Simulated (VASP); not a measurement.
Here is a VASP 6.6.1 calculation.

INCAR

```
SYSTEM = Al2Ru
PREC = Accurate ; ENCUT = 520
EDIFF = 1E-7 ; ISMEAR = 0
SIGMA = 0.1 ; LREAL = .FALSE.
LASPH = .TRUE. ; NELM = 60
ALGO = Fast ; ISIF = 2
LWAVE = .FALSE. ; LCHARG = .TRUE.
GGA = PS ; LELF = .TRUE.
LVHAR = .TRUE. ; NBANDS = 17
```

File KPOINTS:

```
Automatic mesh
0
G
  18 18 18
  0 0 0
```

File POSCAR:

```
Al2Ru
1.0
   -1.5457278465      1.5457278465      4.1646159216
    1.5457278465     -1.5457278465      4.1646159216
    1.5457278465      1.5457278465     -4.1646159216
Al Ru
2 1
Direct
    0.6597558456      0.6597558456      0.0000000000
    0.3402441544      0.3402441544      0.0000000000
    0.0000000000      0.0000000000      0.0000000000
```

Potentials or basis: VASP PAW PBE potentials, release 64 (Al, Ru_pv).

Run with:

```sh
$ cat potpaw_PBE.64/Al/POTCAR potpaw_PBE.64/Ru_pv/POTCAR > POTCAR
$ mpirun -np 1 vasp_std > vasp.out
```

Question: What does it give for the pressure?

Answer: 5.9 GPa.

Question: Estimate the band gap on the k mesh.

Answer: Zero (bands 10 and 11 overlap by 0.18 eV).

Stress tensor (GPa, compression positive):
```
5.87 0.00 0.00
0.00 5.87 0.00
0.00 0.00 5.97
```

Caveat: the cell stands under pressure; the PAW data sets were made with another functional, which shifts forces and pressure a little.

Timing: the PBEsol single point behind this (3 atoms in its input) took 3.6 min of wall time on one MPI rank of Intel Xeon 6975P-C (Granite Rapids). The host was shared, so the time is rough.
